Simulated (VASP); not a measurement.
SnO2, 6 atoms in the cell. It takes space group Cm (No. 8, monoclinic). Conventional cell: a = 10.928 Å, b = 3.972 Å, c = 3.972 Å, α = 90.00°, β = 111.32°, γ = 90.00°. Within 2.5 Å of Sn (site symmetry m) lie 6 O at 1.86 to 2.17 Å. Sn (site symmetry m) has 6 O at 2.04 to 2.20 Å within 2.7 Å. O (site symmetry m) has 3 Sn at 1.86 to 2.20 Å and 1 O at 2.51 Å within 2.6 Å. Within 2.8 Å of O (site symmetry m) lie 3 Sn at 2.04 to 2.07 Å and 2 O at 2.51 to 2.74 Å. Within 2.7 Å of O (site symmetry m) lie 3 Sn at 2.04 to 2.07 Å and 2 O at 2.54 Å. O (site symmetry m) has 3 Sn at 2.04 to 2.07 Å and 2 O at 2.54 Å within 2.7 Å.  This cell differs from its parent crystal: atom 3 (O) moved -0.200 Å towards its neighbour atom 4 (O) at 2.543 Å.

* Program: VASP 6.6.1
* Task: single point
* Functional: LDA
* Potentials or basis: VASP PAW LDA potentials, release 64 (Sn_d, O)
* Cutoff: 520 eV
* k mesh: 10 × 10 × 10
* Occupations: gaussian, width 0.05 eV
* Spin: no spin polarisation
* Dipole correction: no
* Further INCAR settings: ALGO = Normal; EDIFF = 1e-06; NBANDS = 35

Potentials or basis: VASP PAW LDA potentials, release 64 (Sn_d, O).

Run with:

```sh
$ cat potpaw_LDA.64/Sn_d/POTCAR potpaw_LDA.64/O/POTCAR > POTCAR
$ mpirun -np 1 vasp_std > vasp.out
```

Hardware: 1 thread of Intel(R) Xeon(R) Platinum 8488C (Sapphire Rapids), with other jobs on the host.

Estimate the wall time of this run.

Run time: 18 min on 1 thread of Intel(R) Xeon(R) Platinum 8488C (Sapphire Rapids) (shared host), peak memory 0.7 GiB. Counts: scf iterations 14, k points 282.
